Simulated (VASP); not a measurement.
# Si16C17 (a cell with a defect) in VASP: single point with PBE

Aim: the single point of Si16C17 (a cell with a defect) with PBE.

Everything below comes from runs of VASP 6.6.1. Logs are shortened: lines on timing, memory, paths and dates and some standing lists are left out, and cuts for length are marked.

### 1 The cell of the first run

The cell holds a defect, 33 atoms: a = 6.188 Å, b = 6.188 Å, c = 10.129 Å, α = 90.00°, β = 90.00°, γ = 120.00°.

### 2 Single point, PBE, collinear spin

The input, INCAR:

```
ALGO     = Normal         # electronic algorithm
EDIFF    = 1E-6           # SCF threshold, eV
ENCUT    = 520            # plane-wave cutoff, eV
GGA      = PE             # functional
GGA_COMPAT= False        
ISIF     = 2              # what is computed and relaxed
ISMEAR   = -1             # smearing method
ISPIN    = 2              # spin polarisation
LASPH    = True           # aspherical terms in the spheres
LCHARG   = False          # write CHGCAR
LORBIT   = 11             # projections on sites
LREAL    = Auto         
LWAVE    = False          # write WAVECAR
MAGMOM   = 0 0.01 0 0 0.01 0 0 0 0 0.03 0 0 0.01 0 0 0 0 0.02 0 0 0.02 0 0 0 0 0.01 0 0.01 0.04 0 0.02 0 0.23 # initial moments
NBANDS   = 92             # bands
NELECT   = 133.0        
NELM     = 200            # most SCF steps
NUPDOWN  = 1.0            # fixed moment
PREC     = Accurate       # precision mode
SIGMA    = 0.01           # smearing width, eV
```

The input, KPOINTS:

```
k-points
0
Gamma
  1 1 1
```

The input, POSCAR:

```
Si16C17
1.0
    6.1879230256      0.0000000581      0.0000000000
   -3.0939615631      5.3588985078      0.0000000000
    0.0000000000      0.0000000000     10.1287833594
Si C
16 17
Direct
    0.3315774569      0.1595204648      0.9389079862
    0.1621777494      0.3272301976      0.4259641705
   -0.0020850898     -0.0086804160      0.6857680560
   -0.0029124426      0.0006368679      0.1828813590
    0.3295859312      0.6660675512      0.9437230963
    0.1672717043      0.8339804045      0.4329856419
    0.0008271849      0.4945801423      0.6877300165
   -0.0009775442      0.4981653593      0.1831828378
    0.8324345207      0.1620565035      0.9355117375
    0.6722383766      0.3258623177      0.4233674709
    0.4982980751     -0.0133174454      0.6841641029
    0.5024475992      0.0027590889      0.1825948341
    0.8394634116      0.6659268022      0.9415810835
    0.6655152350      0.8362039554      0.4363394712
    0.4971661493      0.4940605012      0.7249535736
    0.5025307852      0.5062572854      0.1912817609
    0.3309437471      0.1509173970      0.7549156288
    0.1578687664      0.3294986641      0.2411297255
    0.0060374006      0.0006657549      0.4974573275
   -0.0000503058     -0.0008254275     -0.0006606539
    0.3227905793      0.6637856962      0.7636487457
    0.1653314251      0.8344828525      0.2454930641
    0.0029527944      0.4989302638      0.4975773688
   -0.0021702789      0.4947868593      0.0013246951
    0.8325774895      0.1584342643      0.7481198004
    0.6702896969      0.3330437846      0.2394694485
    0.4989362824      0.0052510323      0.4958318501
    0.5002195778     -0.0004670057     -0.0001490456
    0.8457759462      0.6646409871      0.7593162031
    0.6714369022      0.8488790944      0.2426321686
    0.5035058884      0.4887824058      0.4392642588
    0.5004302107      0.4988757988      0.0012983321
    0.5250871770      0.5949644932      0.5677477698
```

Potentials or basis: VASP PAW PBE potentials, release 64 (Si, C).

Run with:

```console
$ cat potpaw_PBE.64/Si/POTCAR potpaw_PBE.64/C/POTCAR > POTCAR
$ mpirun -np 1 vasp_gam > vasp.out
```

OUTCAR:

```text
EDIFF = 1E-6
   ENCUT = 520
   GGA = PE
   ISIF = 2
   ISMEAR = -1
   ISPIN = 2
   LASPH = True
   LORBIT = 11
   LREAL = Auto
   NELECT = 133.0
   NELM = 200
   NUPDOWN = 1.0
   PREC = Accurate

 ion  position               nearest neighbor table
   1  0.332  0.160  0.939-  17 1.86  28 1.87  20 1.88  32 1.93  15 2.81  12 3.03   5 3.05  13 3.05
                             4 3.05   9 3.09   9 3.10   3 3.13  13 3.14   5 3.14
   2  0.162  0.327  0.426-  31 1.83  18 1.87  19 1.89  23 1.92  33 2.48  16 3.00   4 3.02  10 3.03
                             8 3.04  14 3.06   6 3.07   6 3.12  14 3.13
   3  0.998  0.991  0.686-  25 1.89  29 1.90  19 1.91  17 1.92  11 3.08   7 3.08  14 3.09   6 3.10
                             7 3.11   9 3.11  11 3.11  15 3.11  13 3.12  15 3.13   1 3.13
   4  0.997  0.001  0.183-  30 1.85  18 1.86  20 1.86  22 1.90   2 3.02  13 3.03   1 3.05   9 3.05
                            16 3.06  12 3.07   8 3.07   6 3.11   8 3.12  12 3.12  14 3.12  16 3.13
   5  0.330  0.666  0.944-  21 1.82  24 1.87  28 1.88  32 1.90  15 2.87   8 3.00  12 3.02  13 3.03
                             1 3.05  16 3.08   9 3.09   9 3.10   7 3.14   1 3.14  11 3.14
   6  0.167  0.834  0.433-  19 1.87  27 1.89  22 1.90  23 1.91   2 3.07  14 3.08  10 3.09   3 3.10
                            11 3.10   8 3.10  10 3.11  12 3.11   4 3.11  14 3.11   2 3.12
   7  0.001  0.495  0.688-  29 1.89  21 1.89  25 1.90  23 1.93  11 3.06   9 3.08   3 3.08  15 3.10
                             3 3.11  11 3.13  13 3.13   5 3.14  15 3.14
   8  0.999  0.498  0.183-  24 1.84  18 1.85  26 1.85  22 1.91  10 3.00   5 3.00  13 3.01   2 3.04
                            12 3.07   4 3.07   9 3.09  16 3.09  16 3.10   6 3.10   4 3.12  12 3.12
   9  0.832  0.162  0.936-  20 1.88  28 1.90  25 1.90  24 1.90   4 3.05  12 3.06   7 3.08   8 3.09
                             1 3.09   5 3.09  13 3.09   1 3.10  13 3.10   5 3.10   3 3.11  11 3.11
  10  0.672  0.326  0.423-  31 1.78  26 1.86  27 1.87  23 1.93  12 2.99   8 3.00  16 3.01  14 3.01
                             2 3.03   6 3.09   6 3.11
  11  0.498  0.987  0.684-  25 1.91  21 1.91  27 1.91  17 1.92  14 3.03   7 3.06  15 3.07   3 3.08
                             6 3.10   3 3.11   9 3.11   7 3.13   5 3.14
  12  0.502  0.003  0.183-  30 1.83  28 1.85  26 1.86  22 1.92  10 2.99   5 3.02   1 3.03   9 3.06
                             4 3.07   8 3.07  16 3.07   6 3.11  16 3.12  14 3.12   8 3.12   4 3.12
  13  0.839  0.666  0.942-  29 1.85  24 1.87  20 1.88  32 1.91  15 2.86   8 3.01   4 3.03   5 3.03
                             1 3.05   9 3.09   9 3.10  16 3.11   3 3.12   7 3.13   1 3.14
  14  0.666  0.836  0.436-  33 1.86  31 1.86  27 1.90  19 1.93  30 1.96  10 3.01  11 3.03  16 3.05
                             2 3.06   6 3.08   3 3.09   6 3.11  12 3.12   4 3.12   2 3.13
  15  0.497  0.494  0.725-  33 1.69  17 1.86  21 1.89  29 1.90   1 2.81  13 2.86   5 2.87  11 3.07
                             7 3.10   3 3.11   3 3.13   7 3.14
  16  0.503  0.506  0.191-  26 1.89  30 1.91  18 1.91  32 1.92  31 2.51   2 3.00  10 3.01  14 3.05
                             4 3.06  12 3.07   5 3.08   8 3.09   8 3.10  13 3.11  12 3.12   4 3.13
  17  0.331  0.151  0.755-  15 1.86   1 1.86  11 1.92   3 1.92
  18  0.158  0.329  0.241-   8 1.85   4 1.86   2 1.87  16 1.91
  19  0.006  0.001  0.497-   6 1.87   2 1.89   3 1.91  14 1.93
  20  1.000  0.999  0.999-   4 1.86  13 1.88   1 1.88   9 1.88
  21  0.323  0.664  0.764-   5 1.82  15 1.89   7 1.89  11 1.91
  22  0.165  0.834  0.245-   6 1.90   4 1.90   8 1.91  12 1.92
  23  0.003  0.499  0.498-   6 1.91   2 1.92  10 1.93   7 1.93
  24  0.998  0.495  0.001-   8 1.84  13 1.87   5 1.87   9 1.90
  25  0.833  0.158  0.748-   3 1.89   9 1.90   7 1.90  11 1.91
  26  0.670  0.333  0.239-   8 1.85  12 1.86  10 1.86  16 1.89
  27  0.499  0.005  0.496-  10 1.87   6 1.89  14 1.90  11 1.91
  28  0.500  1.000  1.000-  12 1.85   1 1.87   5 1.88   9 1.90
  29  0.846  0.665  0.759-  13 1.85   7 1.89  15 1.90   3 1.90
  30  0.671  0.849  0.243-  12 1.83   4 1.85  16 1.91  14 1.96
  31  0.504  0.489  0.439-  33 1.43  10 1.78   2 1.83  14 1.86  16 2.51
  32  0.500  0.499  0.001-   5 1.90  13 1.91  16 1.92   1 1.93
  33  0.525  0.595  0.568-  31 1.43  15 1.69  14 1.86   2 2.48

  LATTYP: Found a hexagonal cell.
 ALAT       =     6.1879230256
 C/A-ratio  =     1.6368631797

  Lattice vectors:

 A1 = (   6.1879230256,   0.0000000581,   0.0000000000)
 A2 = (  -3.0939615631,   5.3588985078,   0.0000000000)
 A3 = (   0.0000000000,   0.0000000000,  10.1287833594)

Analysis of symmetry for initial positions (statically):
=====================================================================
 Subroutine PRICEL returns:
 Original cell was already a primitive cell.

 Routine SETGRP: Setting up the symmetry group for a
 hexagonal supercell.

 Subroutine GETGRP returns: Found  1 space group operations
 (whereof  1 operations were pure point group operations)
 out of a pool of 24 trial point group operations.

The static configuration has the point symmetry C_1 .

Analysis of symmetry for dynamics (positions and initial velocities):
[... 163 lines left out ...]
   EDIFF  = 0.1E-05   stopping-criterion for ELM
   LREAL  =      T    real-space projection
   EDIFFG = 0.1E-04   stopping-criterion for IOM
   NSW    =      0    number of steps for IOM
   IBRION =     -1    ionic relax: 0-MD 1-quasi-New 2-CG
   NFREE  =      0    steps in history (QN), initial steepest desc. (CG)
   ISIF   =      2    stress and relaxation
   ISYM   =      2    0-nonsym 1-usesym 2-fastsym
   POTIM  = 0.5000    time-step for ionic-motion
   TEBEG  =    0.0;   TEEND  =   0.0 temperature during run
   PSTRESS=    0.0 pullay stress
   NELECT =     133.0000    total number of electrons
   NUPDOWN=       1.0000    fix difference up-down
   EMIN   =  10.00;   EMAX   =-10.00  energy-range for DOS
   EFERMI =   0.00;   METHOD = LEGACY
   ISMEAR =    -1;   SIGMA  =   0.01  broadening in eV -4-tet -1-fermi 0-gaus
   EFERMI_NEDOS =   21; number of points for ismear=-14 and -15
   IALGO  =     38    algorithm
   IMIX   =      4    mixing-type and parameters
     AMIX     =   0.40;   BMIX     =  1.00
     AMIX_MAG =   1.60;   BMIX_MAG =  1.00
  volume/ion in A,a.u.               =      10.18        68.68
  Fermi-wavevector in a.u.,A,eV,Ry     =   1.202171  2.271773 19.663335  1.445214
  Thomas-Fermi vector in A             =   2.337959
   LORBIT       =     11    0 simple, 1 ext, 2 COOP (PROOUT), +10 PAW based schemes
   GGA     = PE    functional components
   LHFCALC =     F    Hartree Fock is set to
   AEXX    =    0.0000 exact exchange contribution
   IVDW    =     0    specifies the selected vdW correction
   LEPSILON=     F    determine dielectric tensor
   LRPA    =     F    only Hartree local field effects (RPA)
 spin polarized calculation
  energy-cutoff  :      520.00
  volume of cell :      335.88
 maximum number of plane-waves:      4519
 NGX is ok and might be reduce to    48

 number of electron     132.9999999 magnetization       0.9999971

 Free energy of the ion-electron system (eV)
  ---------------------------------------------------
  ext. energy  EPLUGINS =         0.00000000
  ---------------------------------------------------
  free energy    TOTEN  =      -215.69896546 eV

  energy without entropy =     -215.69896546  energy(sigma->0) =     -215.69896546

 E-fermi :   8.7129     XC(G=0): -11.3619

 val. band max:        9.3839533045   @ k =   0.0000   0.0000   0.0000
 cond. band min:      10.1152713124   @ k =   0.0000   0.0000   0.0000
 fundamental gap:      0.7313180079
 Fermi energy:         9.6364803596

 spin component 1

 k-point     1 :       0.0000    0.0000    0.0000
  band No.  band energies     occupation
      1      -7.6955      1.00000
      2      -6.7265      1.00000
      3      -6.0684      1.00000
      4      -4.9913      1.00000
      5      -3.8588      1.00000
      6      -3.8346      1.00000
[... 70 lines left out ...]
     77      12.7591      0.00000
     78      12.9508      0.00000
 Fermi energy:         8.7128948280

 spin component 2

 k-point     1 :       0.0000    0.0000    0.0000
  band No.  band energies     occupation
      1      -7.5577      1.00000
      2      -6.6463      1.00000
      3      -6.0270      1.00000
      4      -4.9189      1.00000
      5      -3.8407      1.00000
      6      -3.8118      1.00000
[... 70 lines left out ...]
     77      12.7766      0.00000
     78      12.9689      0.00000
 [bands above 78 left out]

------------------------ aborting loop because EDIFF is reached ----------------------------------------

  FORCE on cell =-STRESS in cart. coord.  units (eV):
  Direction    XX          YY          ZZ          XY          YZ          ZX
  --------------------------------------------------------------------------------------
  -------------------------------------------------------------------------------------
  Total       35.0077800     36.5136778     28.8448353     -4.3865298     -1.4228937      0.0531204
  in kB      166.9926797    174.1760521    137.5944532    -20.9244452     -6.7874292      0.2533927
  external PRESSURE =     159.5877283 kB  Pullay stress =       0.0000000 kB

 VOLUME and BASIS-vectors are now :
 -----------------------------------------------------------------------------
  energy-cutoff  :      520.00
  volume of cell :      335.88
      direct lattice vectors                 reciprocal lattice vectors
     6.187923026  0.000000058  0.000000000     0.161605112  0.093302757  0.000000000
    -3.093961563  5.358898508  0.000000000    -0.000000002  0.186605511  0.000000000
     0.000000000  0.000000000 10.128783359     0.000000000  0.000000000  0.098728541

 POSITION                                       TOTAL-FORCE (eV/Angst)
 -----------------------------------------------------------------------------------
      1.55823      0.85485      9.51000        -0.038462     -0.103876      0.484166
     -0.00889      1.75359      4.31450         0.285776     -0.689752      0.255261
      3.10792      5.31238      6.94600        -0.073720      0.043994      0.055393
      6.16793      0.00341      1.85237        -0.199702      0.314262      0.556495
     -0.02134      3.56939      9.55877        -0.188431      0.132012      0.237613
     -1.54524      4.46922      4.38562        -0.005848      0.648555      0.406020
[... 25 lines left out ...]
      1.55312      2.67342      0.01315         0.021715      0.081443     -0.641369
      1.40840      3.18835      5.75059        -0.395030      0.547409     -2.426948
 -----------------------------------------------------------------------------------
    total drift:                               -0.025425      0.021301     -0.001410

  FREE ENERGIE OF THE ION-ELECTRON SYSTEM (eV)
  ---------------------------------------------------
  free  energy   TOTEN  =      -215.6989654553 eV

  energy  without entropy=     -215.6989654553  energy(sigma->0) =     -215.69896546

 total charge

# of ion       s       p       d       tot
------------------------------------------
    1        0.674   1.007   0.000   1.681
    2        0.672   0.980   0.000   1.652
    3        0.669   0.959   0.000   1.627
    4        0.671   1.016   0.000   1.686
    5        0.681   1.017   0.000   1.698
    6        0.668   0.992   0.000   1.660
[... 25 lines left out ...]
   32        0.786   1.769   0.000   2.556
   33        0.904   1.717   0.000   2.620
--------------------------------------------------
tot         24.424  46.462   0.000  70.886

 magnetization (x)

# of ion       s       p       d       tot
------------------------------------------
    1       -0.000  -0.000   0.000  -0.000
    2        0.006   0.001   0.000   0.007
    3        0.002  -0.001   0.000   0.002
    4        0.001   0.001   0.000   0.001
    5        0.009   0.005   0.000   0.014
    6        0.000   0.001   0.000   0.001
[... 25 lines left out ...]
   32       -0.000  -0.001   0.000  -0.001
   33        0.018   0.286   0.000   0.304
--------------------------------------------------
tot          0.107   0.399   0.000   0.506
```

It took 2.8 min on 1 thread of AMD EPYC (Zen 3), shared host; peak memory 0.5 GiB.

What came out:

```yaml
Free_energy: -215.6990 eV
Largest_force: 2.519 eV/Å
Net_moment: 1.00 μB per cell
Site_moments: Si -0.00, +0.01, +0.00, +0.05, -0.01 (each value once); C -0.00, +0.02, +0.00, +0.01, +0.04, +0.30 (each value once) μB
Valence_electrons_inside_the_program's_atomic_spheres: Si 1.68, 1.65, 1.63, 1.69, 1.70, 1.66, 1.64, 1.72, 1.62, 1.76 (each value once); C 2.59, 2.62, 2.56, 2.61, 2.60, 2.57, 2.54, 2.71 (each value once)
```

Forces in eV/Å, atoms in the order of the input:
```
Si  -0.038 -0.104  0.484
Si   0.286 -0.690  0.255
Si  -0.074  0.044  0.055
Si  -0.200  0.314  0.556
Si  -0.188  0.132  0.238
Si  -0.006  0.649  0.406
Si   0.031 -0.174  0.490
Si  -0.114 -0.179  0.377
Si  -0.119  0.172  0.582
Si   0.317 -0.781  0.324
Si   0.115  0.250  0.326
Si  -0.011  0.295  0.488
Si   0.043  0.083  0.276
Si   0.419  1.275  0.169
Si   0.338 -0.340  1.561
Si  -0.155 -0.137  0.606
C   -0.173  0.719 -0.670
C    0.212  0.237 -0.295
C   -0.226 -0.020 -0.271
C    0.212 -0.210 -0.417
C    0.139 -0.131 -0.409
C    0.180 -0.228 -0.481
C    0.193 -0.277 -0.184
C    0.094 -0.023 -0.372
C   -0.104  0.016 -0.664
C   -0.017 -0.015 -0.352
C   -0.137 -0.136 -0.339
C   -0.029 -0.176 -0.372
C   -0.383 -0.338 -0.340
C    0.130 -0.383  0.129
C   -0.360 -0.476  0.912
C    0.022  0.081 -0.641
C   -0.395  0.547 -2.427
```

Caveat: the k points lie up to 1.17 Å⁻¹ apart, too coarse for converged energies, forces and pressures; the cell carries a net charge on a neutralising background, which shifts energy and pressure; the cell is charged against a uniform background, so pressure and absolute levels hang on convention; the total moment is fixed, so each spin has its own Fermi level and the state may be an excited one.
